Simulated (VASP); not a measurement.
The system is MgO.

```
Mg O
1.0
     0.00000    2.10217    2.10217
     2.10217    0.00000    2.10217
     2.10217    2.10217    0.00000
Mg O
1 1
Direct
  0.00000 0.00000 0.00000
  0.50000 0.50000 0.50000
```

Base run:

* Program: VASP 6.6.1
* Functional: r2SCAN
* Potentials or basis: VASP PAW PBE potentials, release 64 (Mg, O)
* Cutoff: 520 eV
* k mesh: 8 × 8 × 8
* Occupations: gaussian, width 0.01 eV
* Spin: no spin polarisation

Its results: band gap on the k mesh 5.66 eV; pressure -1.1 GPa.

Task: After a change of settings the same cell gave: band gap on the k mesh 7.24 eV; pressure -0.6 GPa. Which change was it?
A. functional from r2SCAN to PBE
B. functional from r2SCAN to PBE0; further incar settings from ALGO = Normal; EDIFF = 1e-06; NBANDS = 11 to ALGO = Normal; EDIFF = 1e-07; NBANDS = 11
C. functional from r2SCAN to PBE; k mesh from 8 × 8 × 8 to 10 × 10 × 10

Result: B.

Caveats: the PAW data sets were made with another functional, which shifts forces and pressure a little.

Wall times with 2 atoms in the input: PBE single point (2 runs), 7.3 to 9.4 s each; r2SCAN single point, 24 s; PBE0 single point, 37 min. They ran on one MPI rank of Intel Xeon Platinum 8488C (Sapphire Rapids). This isn't a like-for-like benchmark. The hosts were shared with other jobs, which can slow a run.
